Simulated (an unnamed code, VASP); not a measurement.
Two plane-wave programs on Ta3N

```
Ta N
1.0
     2.99048    0.00000    0.00000
    -1.49524    2.58983    0.00000
     0.00000    0.00000    7.60304
Ta N
3 1
Direct
  0.00000 0.00000 0.50000
  0.33333 0.66667 0.17552
  0.66667 0.33333 0.82448
  0.00000 0.00000 0.00000
```

Alike in both runs: functional r2SCAN; k mesh 18 × 18 × 6; occupations gaussian, width 0.1 eV; no spin polarisation.

The unnamed code relaxed the structure, and its values are those at the end. VASP's run is a single point on that final structure, the one shown.

```csv
,VASP,unnamed code
version,VASP 6.6.1,unnamed code
potentials or method,"VASP PAW PBE potentials, release 64 (Ta_pv, N)","scalar-relativistic, plane waves, PAW"
plane-wave cutoff (eV),520,500
valence electrons in the cell,38,44
```

```csv
,VASP,unnamed code,unnamed code less VASP
gap on the k mesh at the Fermi level (eV),none,none,-
pressure (GPa),1.0,0.0,-0.94
rms of the force components (eV/Å),0.026,0.001,-0.0246
```

VASP's potentials were made for PBE, not for r2SCAN. A gap of «none» marks a metal or a gap that the smearing closes. VASP's potentials hold 38 valence electrons a cell and the unnamed code's 44, so a difference there can come from the potentials and not from the codes.

Neither program's run includes spin-orbit coupling.

Cost of the runs:

|  | unnamed code | VASP |
| --- | --- | --- |
| wall time | 7.0 min | not given |
| run on | 1 thread | 1 core |
| processor | Intel Xeon at 2.5 GHz (Skylake/Cascade Lake) | virtual AMD Turin |
| launch command | `dft run input.yaml --threads 1 --pin off --max-ram 2560MiB --backend cpu --events-out ev --progress --plain --runs-dir out` | `mpirun -np 1 vasp_std > vasp.out` |

Each time is that of a single run on a host shared with other jobs, which can slow it. The unnamed code's time covers its whole relaxation, of 6 steps. The unnamed code was a development build.
